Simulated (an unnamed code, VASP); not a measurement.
One calculation of InAs, two programs

The input INCAR:

```
SYSTEM = InAs
PREC = Accurate
ENCUT = 400
EDIFF = 1E-6
ISMEAR = 0
SIGMA = 0.05
LREAL = .FALSE.
LASPH = .TRUE.
NELM = 120
ALGO = Normal
ISIF = 2
LWAVE = .FALSE.
LCHARG = .FALSE.
LDIPOL = .TRUE.
IDIPOL = 3
DIPOL = 0.5 0.5 0.390
GGA = PE
IVDW = 12
NBANDS = 26
GGA_COMPAT = .FALSE.
NELMDL = -8
```

KPOINTS

```
regular mesh
0
G
  6 6 1
  0 0 0
```

Contents of POSCAR:

```
InAs
1.0
    4.3353547912      0.0000000000      0.0000000000
   -2.1676773956      3.7545273836      0.0000000000
    0.0000000000      0.0000000000     18.8390652132
In As
2 2
Direct
    0.3333333333      0.6666666667      0.2744049425
    0.2222222222      1.4444444444      0.5403168946
    0.6666666667      0.3333333333      0.2388653550
    0.5555555556      1.1111111111      0.5047773071
```

Input for the unnamed code:

```yaml
crystal:
  lattice:
    - [4.3353547912, 0.0, 0.0]
    - [-2.1676773956, 3.7545273836, 0.0]
    - [0.0, 0.0, 18.8390652132]
  atoms:
    - { symbol: In, position: [0.3333333333, 0.6666666667, 0.2744049425] }
    - { symbol: As, position: [0.6666666667, 0.3333333333, 0.238865355] }
    - { symbol: In, position: [0.2222222222, 1.4444444444, 0.5403168946] }
    - { symbol: As, position: [0.5555555556, 1.1111111111, 0.5047773071] }
basis:
  ecutwfc: 420
kpoints:
  mp_grid: { grid: [6, 6, 1] }
hamiltonian:
  xc: pbe
  pseudopotentials: { kind: paw, paw: { folder: soft_1 } }
  dispersion: d3bj
scf:
  occupations: { method: gaussian, width: 0.05 }
output:
  forces: true
  eigenvalues: true
efield:
  axis: 3
  dipole_correction: true
  ramp_width: 0.04
```

Alike in both runs: task single point; functional PBE; dispersion D3(BJ); k mesh 6 × 6 × 1; occupations gaussian, width 0.05 eV; no spin polarisation.

|  | VASP | unnamed code |
| --- | --- | --- |
| version | VASP 6.6.1 | unnamed code |
| potentials or method | VASP PAW PBE potentials, release 64 (In_d, As), cutoff 400 eV | scalar-relativistic, plane waves, PAW |
| valence electrons in the cell | 36 | 56 |

```csv
,VASP,unnamed code,unnamed code less VASP
gap on the k mesh at the Fermi level (eV),0.10,0.10,+0.001
least direct gap on the mesh (eV),0.10,0.10,+0.001
rms of the force components (eV/Å),0.041,0.040,-0.0009
```

VASP's potentials hold 36 valence electrons a cell and the unnamed code's 56, so a difference there can come from the potentials and not from the codes.

Time and hardware:

- unnamed code: 11 s of wall time on 1 thread of an Arm Neoverse V2, started by `dft run input.yaml --threads 1 --pin off --max-ram 3072MiB --backend cpu --events-out ev --progress --plain --runs-dir out`.

Each time is that of a single run on a shared host, so it is rough. A time includes anything else that the run computed. The unnamed code was a development build. These times show the scale of the cost.
